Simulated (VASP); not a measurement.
Input of a VASP 6.6.1 run:

File INCAR:

```
SYSTEM = Pb
  PREC = Accurate
  ENCUT = 500
  EDIFF = 1E-6
  ISMEAR = 0
  SIGMA = 0.1
  LREAL = .False.
  LASPH = .True.
  NELM = 120
  ALGO = Normal
  ISIF = 2
  LWAVE = .False.
  LCHARG = .False.
  GGA = PS
  NBANDS = 13
  GGA_COMPAT = .False.
```

Contents of KPOINTS:

```
regular mesh
0
Gamma
  22 22 22
  0 0 0
```

POSCAR

```
Pb
1.0
    0.0000000000      2.3283609300      2.3283609300
    2.3283609300      0.0000000000      2.3283609300
    2.3283609300      2.3283609300      0.0000000000
Pb
1
Direct
    0.0000000000      0.0000000000      0.0000000000
```

Potentials or basis: VASP PAW PBE potentials, release 64 (Pb_d).

The run is started by

```sh
$ cat potpaw_PBE.64/Pb_d/POTCAR > POTCAR
$ mpirun -np 1 vasp_std > vasp.out
```

Predict the pressure.

12.4 GPa.

What does it give for the band gap on the k mesh?

Zero (bands 7 and 8 overlap by 11.02 eV).

Caveat: the cell stands under pressure; the PAW data sets were made with another functional, which shifts forces and pressure a little; spin-orbit coupling is left out, which moves the levels of the heavy elements.

Run time: the PBEsol single point behind this took 77 s of wall time on one MPI rank of Intel Xeon 8259CL. The host was shared with other jobs.
